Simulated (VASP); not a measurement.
# Si6Cl in VASP: a series of runs

Si6Cl is run at these levels: PBE; tasks: single point.

Program: VASP 6.6.1. These are calculated values, not measurements. Logs are shortened: lines on timing, memory, paths and dates and some standing lists are left out, and cuts for length are marked.

### 1 The cell of the first run

The cell holds a slab with vacuum, 7 atoms: a = 3.868 Å, b = 5.470 Å, c = 19.224 Å, α = 90.00°, β = 90.00°, γ = 90.00°.

### 2 Single point, PBE, collinear spin

File INCAR:

```
ALGO = Normal
DIPOL = 0.5 0.5 0.329
EDIFF = 1E-7
ENCUT = 520
GGA = PE
IDIPOL = 3
ISIF = 2
ISMEAR = 0
ISPIN = 2
LASPH = True
LCHARG = False
LDIPOL = True
LORBIT = 11
LREAL = False
LWAVE = False
MAGMOM = 0 0 0 0 0 0 1
NBANDS = 28
NELM = 150
PREC = Accurate
SIGMA = 0.05
```

File KPOINTS:

```
k-points
0
Gamma
  7 5 1
```

File POSCAR:

```
Si6Cl
1.0
    3.8675355695      0.0000000000      0.0000000000
    0.0000000000      5.4695212554      0.0000000000
    0.0000000000      0.0000000000     19.2238421361
Si Cl
6 1
Direct
    0.5000000000      0.0000000000      0.2080749505
    0.0000000000      0.2500000000      0.2080749505
    0.0000000000      0.5024402202      0.3062860998
    0.5000000000      0.7475597798      0.3062860998
    0.5000000000      0.0098635024      0.4017845174
    0.0000000000      0.2401364976      0.4017845174
    0.6666666667      0.6765301691      0.4685265308
```

Potentials or basis: VASP PAW PBE potentials, release 64 (Si, Cl).

Run with:

```
$ cat potpaw_PBE.64/Si/POTCAR potpaw_PBE.64/Cl/POTCAR > POTCAR
$ mpirun -np 1 vasp_std > vasp.out
```

OUTCAR:

```text
EDIFF = 1E-7
   ENCUT = 520
   GGA = PE
   ISIF = 2
   ISMEAR = 0
   ISPIN = 2
   LASPH = True
   LORBIT = 11
   LREAL = False
   NELM = 150
   PREC = Accurate

 ion  position               nearest neighbor table
   1  0.500  0.000  0.208-   4 2.34   2 2.37   2 2.37
   2  0.000  0.250  0.208-   3 2.34   1 2.37   1 2.37
   3  0.000  0.502  0.306-   6 2.33   2 2.34   4 2.35   4 2.35
   4  0.500  0.748  0.306-   5 2.33   1 2.34   3 2.35   3 2.35
   5  0.500  0.010  0.402-   6 2.31   6 2.31   7 2.32   4 2.33
   6  0.000  0.240  0.402-   5 2.31   5 2.31   3 2.33
   7  0.667  0.677  0.469-   5 2.32

  LATTYP: Found a simple orthorhombic cell.
 ALAT       =     3.8675355695
 B/A-ratio  =     1.4142135624
 C/A-ratio  =     4.9705663440

  Lattice vectors:

 A1 = (   3.8675355695,   0.0000000000,   0.0000000000)
 A2 = (   0.0000000000,   5.4695212554,   0.0000000000)
 A3 = (   0.0000000000,   0.0000000000,  19.2238421361)

Analysis of symmetry for initial positions (statically):
=====================================================================
 Subroutine PRICEL returns:
 Original cell was already a primitive cell.

 Routine SETGRP: Setting up the symmetry group for a
 simple orthorhombic supercell.

 Subroutine GETGRP returns: Found  1 space group operations
 (whereof  1 operations were pure point group operations)
 out of a pool of  8 trial point group operations.

The static configuration has the point symmetry C_1 .

Analysis of symmetry for dynamics (positions and initial velocities):
=====================================================================
 Subroutine PRICEL returns:
 Original cell was already a primitive cell.

 Routine SETGRP: Setting up the symmetry group for a
 simple orthorhombic supercell.

 Subroutine GETGRP returns: Found  1 space group operations
 (whereof  1 operations were pure point group operations)
 out of a pool of  8 trial point group operations.

The dynamic configuration has the point symmetry C_1 .

Analysis of structural, dynamic, and magnetic symmetry:
=====================================================================
 Subroutine PRICEL returns:
 Original cell was already a primitive cell.

 Routine SETGRP: Setting up the symmetry group for a
 simple orthorhombic supercell.

 Subroutine GETGRP returns: Found  1 space group operations
 (whereof  1 operations were pure point group operations)
 out of a pool of  8 trial point group operations.

The overall configuration has the point symmetry C_1 .

 Subroutine INISYM returns: Found  1 space group operations
 (whereof  1 operations are pure point group operations),
 and found     1 'primitive' translations

----------------------------------------------------------------------------------------

                                     Primitive cell

  volume of cell :     406.6529

  direct lattice vectors                    reciprocal lattice vectors
     3.867535570  0.000000000  0.000000000     0.258562586  0.000000000  0.000000000
     0.000000000  5.469521255  0.000000000     0.000000000  0.182831358  0.000000000
     0.000000000  0.000000000 19.223842136     0.000000000  0.000000000  0.052018738

  length of vectors
     3.867535570  5.469521255 19.223842136     0.258562586  0.182831358  0.052018738

  position of ions in fractional coordinates (direct lattice)
     0.500000000  0.000000000  0.208074950
     0.000000000  0.250000000  0.208074950
     0.000000000  0.502440220  0.306286100
     0.500000000  0.747559780  0.306286100
     0.500000000  0.009863502  0.401784517
     0.000000000  0.240136498  0.401784517
     0.666666667  0.676530169  0.468526531

  ion indices of the primitive-cell ions
   primitive index   ion index
                 1           1
                 2           2
                 3           3
                 4           4
                 5           5
                 6           6
                 7           7

[... 50 lines left out ...]
   dimension x,y,z NGXF=    60 NGYF=   84 NGZF=  288
   ions per type =               6   1
   NGX,Y,Z   is equivalent  to a cutoff of  12.90, 12.77, 12.45 a.u.
   NGXF,Y,Z  is equivalent  to a cutoff of  25.79, 25.53, 24.91 a.u.
 SYSTEM =  unknown system
   PREC   = accura    normal or accurate (medium, high low for compatibility)
   ISTART =      0    job   : 0-new  1-cont  2-samecut
   ICHARG =      2    charge: 1-file 2-atom 10-const
   ISPIN  =      2    spin polarized calculation?
   LNONCOLLINEAR =      F non collinear calculations
   LSORBIT =      F    spin-orbit coupling
   LASPH  =      T    aspherical Exc in radial PAW
   ENCUT  =  520.0 eV  38.22 Ry    6.18 a.u.   7.19 10.17 35.74*2*pi/ulx,y,z
   NELM   =    150;   NELMIN=  2; NELMDL= -5     # of ELM steps
   EDIFF  = 0.1E-06   stopping-criterion for ELM
   LREAL  =      F    real-space projection
   EDIFFG = 0.1E-05   stopping-criterion for IOM
   NSW    =      0    number of steps for IOM
   IBRION =     -1    ionic relax: 0-MD 1-quasi-New 2-CG
   NFREE  =      0    steps in history (QN), initial steepest desc. (CG)
   ISIF   =      2    stress and relaxation
   ISYM   =      2    0-nonsym 1-usesym 2-fastsym
   POTIM  = 0.5000    time-step for ionic-motion
   TEBEG  =    0.0;   TEEND  =   0.0 temperature during run
   PSTRESS=    0.0 pullay stress
   NELECT =      31.0000    total number of electrons
   NUPDOWN=      -1.0000    fix difference up-down
   EMIN   =  10.00;   EMAX   =-10.00  energy-range for DOS
   EFERMI =   0.00;   METHOD = LEGACY
   ISMEAR =     0;   SIGMA  =   0.05  broadening in eV -4-tet -1-fermi 0-gaus
   EFERMI_NEDOS =   21; number of points for ismear=-14 and -15
   IALGO  =     38    algorithm
   IMIX   =      4    mixing-type and parameters
     AMIX     =   0.40;   BMIX     =  1.00
     AMIX_MAG =   1.60;   BMIX_MAG =  1.00
  volume/ion in A,a.u.               =      58.09       392.03
  Fermi-wavevector in a.u.,A,eV,Ry     =   0.694151  1.311756  6.555913  0.481846
  Thomas-Fermi vector in A             =   1.776564
   LORBIT       =     11    0 simple, 1 ext, 2 COOP (PROOUT), +10 PAW based schemes
   GGA     = PE    functional components
   LHFCALC =     F    Hartree Fock is set to
   AEXX    =    0.0000 exact exchange contribution
   IVDW    =     0    specifies the selected vdW correction
   LEPSILON=     F    determine dielectric tensor
   LRPA    =     F    only Hartree local field effects (RPA)
 spin polarized calculation
 Gauss-broadening in eV      SIGMA  =   0.05
  energy-cutoff  :      520.00
  volume of cell :      406.65
 maximum number of plane-waves:     10975
 NGX is ok and might be reduce to    30

 dipolmoment           0.000000      0.000000     -0.002423 electrons x Angstroem

 number of electron      30.9999998 magnetization       0.9922067

 dipolmoment           0.000000      0.000000      0.043128 electrons x Angstroem

 Free energy of the ion-electron system (eV)
  ---------------------------------------------------
  ext. energy  EPLUGINS =         0.00000000
  ---------------------------------------------------
  free energy    TOTEN  =       -31.95293523 eV

  energy without entropy =      -31.95235210  energy(sigma->0) =      -31.95264366

 E-fermi :  -1.2950     XC(G=0):  -4.0297

 val. band max:       -1.3355645750   @ k =   0.0000   0.0000   0.0000
 cond. band min:      -1.2286636995   @ k =   0.1429   0.0000   0.0000
 fundamental gap:      0.1069008755
 Fermi energy:        -1.2950273899

 spin component 1

 k-point     1 :       0.0000    0.0000    0.0000
  band No.  band energies     occupation
      1     -16.9721      1.00000
      2     -12.7364      1.00000
      3     -11.0343      1.00000
      4      -9.5839      1.00000
      5      -8.7849      1.00000
      6      -7.0897      1.00000
[... 529 lines left out ...]
     26       4.4085      0.00000
     27       4.7756      0.00000
 Fermi energy:        -1.2950273899

 spin component 2

 k-point     1 :       0.0000    0.0000    0.0000
  band No.  band energies     occupation
      1     -16.9554      1.00000
      2     -12.6433      1.00000
      3     -10.8985      1.00000
      4      -9.4439      1.00000
      5      -8.7081      1.00000
      6      -6.9690      1.00000
[... 529 lines left out ...]
     26       4.5942      0.00000
     27       5.0000      0.00000
 [bands above 27 left out]

------------------------ aborting loop because EDIFF is reached ----------------------------------------

 vacuum level on the upper side and lower side of the slab       (xc-potential included)         0.168        -0.201

  FORCE on cell =-STRESS in cart. coord.  units (eV):
  Direction    XX          YY          ZZ          XY          YZ          ZX
  --------------------------------------------------------------------------------------
  -------------------------------------------------------------------------------------
  Total        0.6043177     -0.7716389      1.1691130      0.9488941      2.3823619     -0.9866189
  in kB        2.3809598     -3.0401912      4.6062049      3.7385612      9.3863015     -3.8871937
  external PRESSURE =       1.3156578 kB  Pullay stress =       0.0000000 kB

 VOLUME and BASIS-vectors are now :
 -----------------------------------------------------------------------------
  energy-cutoff  :      520.00
  volume of cell :      406.65
      direct lattice vectors                 reciprocal lattice vectors
     3.867535570  0.000000000  0.000000000     0.258562586  0.000000000  0.000000000
     0.000000000  5.469521255  0.000000000     0.000000000  0.182831358  0.000000000
     0.000000000  0.000000000 19.223842136     0.000000000  0.000000000  0.052018738

 POSITION                                       TOTAL-FORCE (eV/Angst)
 -----------------------------------------------------------------------------------
      1.93377      0.00000      4.00000        -0.053176      0.592615     -0.104041
      0.00000      1.36738      4.00000         0.068718     -0.738036      0.059366
      0.00000      2.74811      5.88800         0.198662     -0.097552      0.102279
      1.93377      4.08879      5.88800        -0.119875     -0.099932     -0.659340
      1.93377      0.05395      7.72384         0.727181     -1.177482      0.583798
      0.00000      1.31343      7.72384        -0.210251      0.368151      0.016171
      2.57836      3.70030      9.00688        -0.611259      1.152236      0.001767
 -----------------------------------------------------------------------------------
    total drift:                                0.000025     -0.000136     -0.000121

  FREE ENERGIE OF THE ION-ELECTRON SYSTEM (eV)
  ---------------------------------------------------
  free  energy   TOTEN  =       -31.9529352280 eV

  energy  without entropy=      -31.9523520952  energy(sigma->0) =      -31.95264366

 vacuum level on the upper side and lower side of the slab         3.846         3.448

 total charge

# of ion       s       p       d       tot
------------------------------------------
    1        0.792   0.843   0.000   1.635
    2        0.804   0.826   0.000   1.630
    3        0.767   0.916   0.000   1.683
    4        0.780   0.905   0.000   1.685
    5        0.775   0.845   0.000   1.620
    6        0.809   0.850   0.000   1.659
    7        1.612   3.460   0.000   5.072
--------------------------------------------------
tot          6.339   8.646   0.000  14.985

 magnetization (x)

# of ion       s       p       d       tot
------------------------------------------
    1        0.028   0.159   0.000   0.187
    2        0.016   0.087   0.000   0.102
    3        0.004   0.017   0.000   0.022
    4        0.002   0.024   0.000   0.026
    5        0.004   0.008   0.000   0.012
    6       -0.002  -0.007   0.000  -0.009
    7        0.000   0.013   0.000   0.013
--------------------------------------------------
tot          0.053   0.300   0.000   0.354
```

Run time: 19 min. Hardware: 1 thread of Intel Xeon Platinum 8259CL at 2.50GHz (Skylake/Cascade Lake), shared host; peak memory 0.76 GiB.

What came out:

```
Free energy                                           : -31.9529 eV
Largest force                                         : 1.502 eV/Å
Band gap on the k mesh                                : 0.11 eV (least direct gap 0.19 eV)
Net moment                                            : 0.99 μB per cell
Site moments                                          : Si +0.19, +0.10, +0.02, +0.03, +0.01, -0.01; Cl +0.01 μB
Valence electrons inside the program's atomic spheres : Si 1.64, 1.63, 1.68, 1.69, 1.62, 1.66; Cl 5.07
```

Forces in eV/Å, atoms in the order of the input:
```
Si  -0.053  0.593 -0.104
Si   0.069 -0.738  0.059
Si   0.199 -0.098  0.102
Si  -0.120 -0.100 -0.659
Si   0.727 -1.177  0.584
Si  -0.210  0.368  0.016
Cl  -0.611  1.152  0.002
```

Levels at points of the mesh, in eV from the valence-band top:
Spin up:
```
           k point  band 14  band 15  band 16  band 17  band 18  band 19
(0.00, 0.00, 0.00)    -0.83    -0.44     0.00     0.89     1.05     2.25
```
Spin down:
```
           k point  band 12  band 13  band 14  band 15  band 16  band 17  band 18  band 19
(0.00, 0.00, 0.00)    -2.20    -1.36    -0.38    -0.31     0.36     1.07     1.19     2.34
```

### 3 Single point, PBE, collinear spin

File INCAR:

```
SYSTEM = Si6Cl
PREC = Accurate ; ENCUT = 520
EDIFF = 1E-7 ; ISMEAR = 0
SIGMA = 0.05 ; LREAL = .False.
LASPH = .True. ; NELM = 150
ALGO = Normal ; ISIF = 2
LWAVE = .False. ; LCHARG = .True.
ISPIN = 2 ; MAGMOM = 0 0 0 0 0 0 1
LORBIT = 11 ; LDIPOL = .True.
IDIPOL = 3 ; DIPOL = 0.5 0.5 0.330
GGA = PE ; LELF = .True.
LVHAR = .True. ; LVACPOTAV = .True.
NBANDS = 28
```

File KPOINTS:

```
regular mesh
0
Gamma
  7 5 1
  0 0 0
```

Edit POSCAR of step 2 so:

```diff
@@ -14,2 +14,2 @@
     0.0000000000      0.2401364976      0.4017845174
-    0.6666666667      0.6765301691      0.4685265308
+    0.8333333333      0.5098635024      0.4784388341
```

Potentials or basis: VASP PAW PBE potentials, release 64 (Si, Cl).

Run with:

```
$ cat potpaw_PBE.64/Si/POTCAR potpaw_PBE.64/Cl/POTCAR > POTCAR
$ mpirun -np 1 vasp_std > vasp.out
```

OUTCAR:

```text
SYSTEM = Si6Cl
   PREC = Accurate
   ENCUT = 520
   EDIFF = 1E-7
   ISMEAR = 0
   LREAL = .False.
   LASPH = .True.
   NELM = 150
   ISIF = 2
   ISPIN = 2
   LORBIT = 11
   GGA = PE

 ion  position               nearest neighbor table
   1  0.500  0.000  0.208-   4 2.34   2 2.37   2 2.37
   2  0.000  0.250  0.208-   3 2.34   1 2.37   1 2.37
   3  0.000  0.502  0.306-   6 2.33   2 2.34   4 2.35   4 2.35
   4  0.500  0.748  0.306-   5 2.33   1 2.34   3 2.35   3 2.35
   5  0.500  0.010  0.402-   6 2.31   6 2.31   4 2.33
   6  0.000  0.240  0.402-   7 2.18   5 2.31   5 2.31   3 2.33
   7  0.833  0.510  0.478-   6 2.18
[... 1323 lines left out ...]
      0.00000      1.36738      4.00000         0.050573     -0.556497     -0.185113
      0.00000      2.74811      5.88800         0.117816      0.016863     -0.761248
      1.93377      4.08879      5.88800        -0.197741      0.071826      0.274151
      1.93377      0.05395      7.72384         0.211944     -0.508607     -0.119925
      0.00000      1.31343      7.72384        -0.692904      0.604389      0.664499
      3.22295      2.78871      9.19743         0.582631     -0.516029     -0.005603
 -----------------------------------------------------------------------------------
    total drift:                               -0.000025     -0.000074     -0.000285

  FREE ENERGIE OF THE ION-ELECTRON SYSTEM (eV)
  ---------------------------------------------------
  free  energy   TOTEN  =       -32.2078943878 eV

  energy  without entropy=      -32.1994179538  energy(sigma->0) =      -32.20365617

 vacuum level on the upper side and lower side of the slab         3.880         3.480

 total charge

# of ion       s       p       d       tot
------------------------------------------
    1        0.809   0.815   0.000   1.624
    2        0.793   0.842   0.000   1.635
    3        0.779   0.907   0.000   1.686
    4        0.767   0.914   0.000   1.681
    5        0.806   0.862   0.000   1.667
    6        0.764   0.868   0.000   1.631
    7        1.608   3.491   0.000   5.100
--------------------------------------------------
tot          6.325   8.699   0.000  15.024

 magnetization (x)

# of ion       s       p       d       tot
------------------------------------------
    1        0.006   0.034   0.000   0.040
    2       -0.007  -0.036   0.000  -0.043
    3        0.001   0.006   0.000   0.007
    4       -0.001   0.001   0.000   0.000
    5        0.001   0.008   0.000   0.009
    6       -0.002  -0.001   0.000  -0.002
    7        0.000  -0.002   0.000  -0.002
--------------------------------------------------
tot         -0.002   0.011   0.000   0.009
```

It took 21 min on 1 thread of Intel Xeon Platinum 8259CL at 2.50GHz (Skylake/Cascade Lake), shared host; peak memory 0.76 GiB.

What came out:

| Quantity | Value |
| --- | --- |
| Free energy | -32.2079 eV |
| Largest force | 1.134 eV/Å |
| Net moment | 0.02 μB per cell |
| Site moments | Si +0.04, -0.04, +0.01, +0.00, -0.00 (each value once); Cl -0.00 μB |
| Valence electrons inside the program's atomic spheres | Si 1.62, 1.64, 1.69, 1.68, 1.67, 1.63; Cl 5.10 |

Forces on the atoms (eV/Å):
```
Si  -0.072  0.888  0.133
Si   0.051 -0.556 -0.185
Si   0.118  0.017 -0.761
Si  -0.198  0.072  0.274
Si   0.212 -0.509 -0.120
Si  -0.693  0.604  0.664
Cl   0.583 -0.516 -0.006
```

The gap in the log of VASP goes by the Fermi energy; the results here count the filled bands.